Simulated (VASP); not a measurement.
SiGe: single point with LDA

System: SiGe, a slab with vacuum.

```
Si Ge
1.0
     3.98000    0.00000    0.00000
    -1.99000    3.44678    0.00000
     0.00000    0.00000   28.00000
Si Ge
1 1
Direct
  0.33333 0.66667 0.50766
  0.66667 0.33333 0.49234
```

```
Program             : VASP 6.6.1
Task                : single point
Functional          : LDA
Potentials or basis : VASP PAW LDA potentials, release 64 (Si, Ge_d)
Cutoff              : 410 eV
k mesh              : 12 × 12 × 1
Occupations         : gaussian, width 0.1 eV
Spin                : no spin polarisation
```

```
Largest force          : 0.114 eV/Å
Band gap on the k mesh : 0.03 eV
```

Forces on the atoms (eV/Å):
```
Si   0.000  0.000  0.114
Ge   0.000  0.000 -0.114
```

Levels at points of the mesh, in eV from the valence-band top:
```csv
k point,band 6,band 7,band 8,band 9,band 10,band 11,band 12,band 13
"(0.00, 0.00, 0.00)",-11.45,-3.14,-1.25,-1.25,0.42,2.73,3.15,3.15
"(0.50, 0.00, 0.00)",-9.44,-7.46,-2.68,-1.03,0.71,0.92,5.68,6.38
```

Wall time 3.9 min on 1 thread of Intel Xeon 8481C, with other jobs on the host, peak memory 0.33 GiB.

Caveat: semilocal functionals underestimate gaps, and a narrow one can read as zero.
